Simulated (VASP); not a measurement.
# Eu (Fd-3m) in VASP: single point with PBE

Aim: the single point of Eu with PBE.

All numbers are computed with VASP 6.6.1; they aren't measurements. Logs are shortened: lines on timing, memory, paths and dates and some standing lists are left out, and cuts for length are marked.

## (1) The cell of the first run

It takes space group Fd-3m (No. 227, cubic). Conventional cell: a = 8.294 Å, b = 8.294 Å, c = 8.294 Å, α = 90.00°, β = 90.00°, γ = 90.00°. Eu (site symmetry -43m) has 4 Eu at 3.59 Å within 4.7 Å.

This isn't the form of Eu at room conditions, which is bcc.

## (2) Single point, PBE, collinear spin, ferromagnetic start

Contents of INCAR:

```
PREC = Accurate
ENCUT = 520
EDIFF = 1E-6
ISMEAR = -1
SIGMA = 0.05
LREAL = F
LASPH = T
NELM = 150
ALGO = Normal
ISIF = 2
LWAVE = F
LCHARG = T
ISPIN = 2
MAGMOM = 7 7
LORBIT = 11
LMAXMIX = 6
GGA = PE
LELF = T
LVHAR = T
NBANDS = 28
```

Contents of KPOINTS:

```
Automatic mesh
0
Gamma
  10 10 10
```

Contents of POSCAR:

```
Eu
1.0
    0.0000000000      4.1468957738      4.1468957738
    4.1468957738      0.0000000000      4.1468957738
    4.1468957738      4.1468957738      0.0000000000
Eu
2
Direct
    0.0000000000      0.0000000000      0.0000000000
    0.2500000000      0.2500000000      0.2500000000
```

Potentials or basis: VASP PAW PBE potentials, release 64 (Eu).

Started as:

```
$ cat potpaw_PBE.64/Eu/POTCAR > POTCAR
$ mpirun -np 1 vasp_std > vasp.out
```

OUTCAR:

```text
PREC = Accurate
   ENCUT = 520
   EDIFF = 1E-6
   ISMEAR = -1
   LREAL = F
   LASPH = T
   NELM = 150
   ISIF = 2
   ISPIN = 2
   LORBIT = 11
   GGA = PE

 ion  position               nearest neighbor table
   1  0.000  0.000  0.000-
   2  0.250  0.250  0.250-

  LATTYP: Found a face centered cubic cell.
 ALAT       =     8.2937915476

  Lattice vectors:

 A1 = (   0.0000000000,   4.1468957738,   4.1468957738)
 A2 = (   4.1468957738,   0.0000000000,   4.1468957738)
 A3 = (   4.1468957738,   4.1468957738,   0.0000000000)

Analysis of symmetry for initial positions (statically):
=====================================================================
 Subroutine PRICEL returns:
 Original cell was already a primitive cell.

 Routine SETGRP: Setting up the symmetry group for a
 face centered cubic supercell.

 Subroutine GETGRP returns: Found 48 space group operations
 (whereof 24 operations were pure point group operations)
 out of a pool of 48 trial point group operations.

The static configuration has the point symmetry T_d .
 The point group associated with its full space group is O_h .

Analysis of symmetry for dynamics (positions and initial velocities):
=====================================================================
 Subroutine PRICEL returns:
 Original cell was already a primitive cell.

 Routine SETGRP: Setting up the symmetry group for a
 face centered cubic supercell.

 Subroutine GETGRP returns: Found 48 space group operations
 (whereof 24 operations were pure point group operations)
 out of a pool of 48 trial point group operations.

The dynamic configuration has the point symmetry T_d .
 The point group associated with its full space group is O_h .

Analysis of structural, dynamic, and magnetic symmetry:
=====================================================================
 Subroutine PRICEL returns:
 Original cell was already a primitive cell.

 Routine SETGRP: Setting up the symmetry group for a
 face centered cubic supercell.

 Subroutine GETGRP returns: Found 48 space group operations
 (whereof 24 operations were pure point group operations)
 out of a pool of 48 trial point group operations.

The overall configuration has the point symmetry T_d .
 The point group associated with its full space group is O_h .

 Subroutine INISYM returns: Found 48 space group operations
 (whereof 24 operations are pure point group operations),
 and found     1 'primitive' translations

[... 118 lines left out ...]
   LORBIT       =     11    0 simple, 1 ext, 2 COOP (PROOUT), +10 PAW based schemes
   GGA     = PE    functional components
   LHFCALC =     F    Hartree Fock is set to
   AEXX    =    0.0000 exact exchange contribution
   IVDW    =     0    specifies the selected vdW correction
   LEPSILON=     F    determine dielectric tensor
   LRPA    =     F    only Hartree local field effects (RPA)
 spin polarized calculation
  energy-cutoff  :      520.00
  volume of cell :      142.63
 maximum number of plane-waves:      3862
 NGX is ok and might be reduce to    48
   NGX = 21   NGY = 21   NGZ = 21

 number of electron      33.9999997 magnetization      16.0720187

 Free energy of the ion-electron system (eV)
  ---------------------------------------------------
  ext. energy  EPLUGINS =         0.00000000
  ---------------------------------------------------
  free energy    TOTEN  =       -20.62306306 eV

  energy without entropy =      -20.59573525  energy(sigma->0) =      -20.60939915

 E-fermi :   0.2116     XC(G=0):  -6.7156

 val. band max:        0.2052884270   @ k =  -0.2000   0.1000   0.0000
 cond. band min:       0.2233893362   @ k =   0.5000   0.3000   0.1000
 fundamental gap:      0.0181009092
 Fermi energy:         0.2116412180

 spin component 1

 k-point     1 :       0.0000    0.0000    0.0000
  band No.  band energies     occupation
      1     -41.9037      1.00000
      2     -41.8399      1.00000
      3     -20.8552      1.00000
      4     -20.8552      1.00000
      5     -20.8552      1.00000
      6     -20.5912      1.00000
[... 733 lines left out ...]
     27       0.8537      0.00000
     28       0.9136      0.00000

 [... further k-points ...]

 spin component 2

 k-point     1 :       0.0000    0.0000    0.0000
  band No.  band energies     occupation
      1     -38.6501      1.00000
      2     -38.5719      1.00000
      3     -18.4280      1.00000
      4     -18.4280      1.00000
      5     -18.4280      1.00000
      6     -18.1221      1.00000
[... 733 lines left out ...]
     27       4.4779      0.00000
     28       4.5640      0.00000

 [... further k-points ...]

------------------------ aborting loop because EDIFF is reached ----------------------------------------

  FORCE on cell =-STRESS in cart. coord.  units (eV):
  Direction    XX          YY          ZZ          XY          YZ          ZX
  --------------------------------------------------------------------------------------
  -------------------------------------------------------------------------------------
  Total       -0.1314975     -0.1314975     -0.1314975      0.0000000      0.0000000     -0.0000000
  in kB       -1.4771636     -1.4771636     -1.4771636      0.0000000      0.0000000     -0.0000000
  external PRESSURE =      -1.4771636 kB  Pullay stress =       0.0000000 kB

 VOLUME and BASIS-vectors are now :
 -----------------------------------------------------------------------------
  energy-cutoff  :      520.00
  volume of cell :      142.63
      direct lattice vectors                 reciprocal lattice vectors
     0.000000000  4.146895774  4.146895774    -0.120572116  0.120572116  0.120572116
     4.146895774  0.000000000  4.146895774     0.120572116 -0.120572116  0.120572116
     4.146895774  4.146895774  0.000000000     0.120572116  0.120572116 -0.120572116

 POSITION                                       TOTAL-FORCE (eV/Angst)
 -----------------------------------------------------------------------------------
      0.00000      0.00000      0.00000        -0.000000     -0.000000     -0.000000
      2.07345      2.07345      2.07345         0.000000      0.000000      0.000000
 -----------------------------------------------------------------------------------
    total drift:                               -0.000000      0.000000     -0.000000

  FREE ENERGIE OF THE ION-ELECTRON SYSTEM (eV)
  ---------------------------------------------------
  free  energy   TOTEN  =       -20.6230630566 eV

  energy  without entropy=      -20.5957352512  energy(sigma->0) =      -20.60939915

 total charge

# of ion       s       p       d       f       tot
--------------------------------------------------
    1        2.098   5.703   0.264   6.727  14.792
    2        2.098   5.703   0.264   6.727  14.792
--------------------------------------------------
tot          4.195  11.406   0.529  13.453  29.583

 magnetization (x)

# of ion       s       p       d       f       tot
--------------------------------------------------
    1        0.020  -0.094   0.246   6.726   6.898
    2        0.020  -0.094   0.246   6.726   6.898
--------------------------------------------------
tot          0.040  -0.188   0.492  13.451  13.795
```

OSZICAR:

```text
N       E                     dE             d eps       ncg     rms          rms(c)
DAV:   1     0.328032249463E+03    0.32803E+03   -0.12166E+04  6088   0.460E+03
DAV:   2     0.918146464063E+02   -0.23622E+03   -0.19852E+03  7412   0.333E+02
DAV:   3    -0.256068447368E+01   -0.94375E+02   -0.91755E+02  7852   0.217E+02
[... 13 lines left out ...]
DAV:  17    -0.206230471771E+02   -0.13772E-04   -0.12962E-04  8912   0.689E-02    0.120E-02
DAV:  18    -0.206230549562E+02   -0.77792E-05   -0.69627E-05  7248   0.243E-02    0.158E-02
DAV:  19    -0.206230591418E+02   -0.41856E-05   -0.37363E-05  6600   0.183E-02    0.285E-03
DAV:  20    -0.206230611863E+02   -0.20445E-05   -0.19587E-05  6168   0.160E-02    0.171E-03
DAV:  21    -0.206230624215E+02   -0.12351E-05   -0.11205E-05  6064   0.110E-02    0.288E-03
DAV:  22    -0.206230630566E+02   -0.63519E-06   -0.63927E-06  5848   0.109E-02
   1 F= -.20623063E+02 E0= -.20609399E+02  d E =-.273278E-01  mag=    16.0720
```

Wall time 19 min (1 thread of Intel Xeon 8259CL, shared host); peak memory 0.59 GiB.

What came out:

```yaml
Free_energy: -20.6231 eV
Pressure: -0.1 GPa
Net_moment: 16.07 μB per cell
Site_moments: Eu +6.90 μB
Valence_electrons_inside_the_program's_atomic_spheres: Eu 14.79
```

Caveat: spin-orbit coupling is left out, which moves the levels of the heavy elements; semilocal functionals describe open f shells poorly, which spoils levels, moments and volumes.
